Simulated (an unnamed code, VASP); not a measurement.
**B in VASP and in the unnamed code**

Contents of INCAR:

```
SYSTEM = B
ALGO = Normal
EDIFF = 1E-6
EDIFFG = -0.04
ENCUT = 600
GGA = PE
IBRION = 2
ISIF = 3
ISMEAR = 0
LASPH = .True.
LCHARG = .False.
LREAL = .False.
LWAVE = .False.
NELM = 60
NSW = 90
PREC = Accurate
SIGMA = 0.1
```

KPOINTS

```
k-points
0
Gamma
  6 6 4
  0 0 0
```

POSCAR

```
B
1.0
    1.6969470500     -2.0737248500      0.0000000000
    1.6969470500      2.0737248500      0.0000000000
    0.0000000000      0.0000000000      5.1228941700
B
6
Direct
    0.2078974700      0.7921025300      0.6677314300
    0.7921025300      0.2078974700      0.6677314300
    0.7921025300      0.2078974700      0.3322685700
    0.2078974700      0.7921025300      0.3322685700
    0.2921958800      0.7078041200      0.0000000000
    0.7078041200      0.2921958800      0.0000000000
```

Input for the unnamed code:

```yaml
crystal:
  lattice:
    - [1.69694705, -2.07372485, 0.0]
    - [1.69694705, 2.07372485, 0.0]
    - [0.0, 0.0, 5.12289417]
  atoms:
    - { symbol: B, position: [0.20789747, 0.79210253, 0.66773143] }
    - { symbol: B, position: [0.79210253, 0.20789747, 0.66773143] }
    - { symbol: B, position: [0.79210253, 0.20789747, 0.33226857] }
    - { symbol: B, position: [0.20789747, 0.79210253, 0.33226857] }
    - { symbol: B, position: [0.29219588, 0.70780412, 0.0] }
    - { symbol: B, position: [0.70780412, 0.29219588, 0.0] }
basis:
  ecutwfc: 420
kpoints:
  mp_grid: { grid: [6, 6, 4] }
hamiltonian:
  xc: pbe
scf:
  occupations: { method: gaussian, width: 0.1 }
  lower_state_search: "off"
output:
  forces: true
  stress: true
  eigenvalues: true
relax:
  adjacent_minimum: "off"
  f_tol: 0.04
  max_steps: 70
  cell: { stress_tol: 0.4 }
```

Alike in both runs: task relaxation of cell and atoms; functional PBE; k mesh 6 × 6 × 4; occupations gaussian, width 0.1 eV; no spin polarisation.

|  | VASP | unnamed code |
| --- | --- | --- |
| version | VASP 6.6.1 | unnamed code |
| potentials or method | VASP PAW PBE potentials, release 64 (B) | scalar-relativistic, plane waves, PAW |
| plane-wave cutoff (eV) | 600 | 420 |
| valence electrons in the cell | 18 | 18 |

```csv
,VASP,unnamed code,unnamed code less VASP
"gap on the k mesh at the Fermi level, each at its own relaxed structure (eV)",none,none,-
relaxed volume (Å³/atom),7.15,7.17,+0.015
relaxed length of the cell vector where the two differ most in proportion (Å),5.455,5.466,+0.0109
```

A gap of «none» marks a metal or a gap that the smearing closes.

The k mesh is coarse, so the values compare programs but aren't converged. Noted on VASP's run: the volume moved by over 15 %.

How long it took:

|  | VASP | unnamed code |
| --- | --- | --- |
| wall time | not given | 28 s |
| run on | 1 core | 1 thread |
| processor | Intel Xeon Platinum 8488C (Sapphire Rapids) | Arm Neoverse V1 |
| launch command | `mpirun -np 1 vasp_std > vasp.out` | `dft run input.yaml --threads 1 --pin off --max-ram 2560MiB --backend cpu --events-out ev --progress --plain --runs-dir out` |

Each time is that of a single run on a shared host, so it is rough. The unnamed code's time covers its whole relaxation, of 18 steps. The unnamed code was a development build. These times show the scale of the cost.
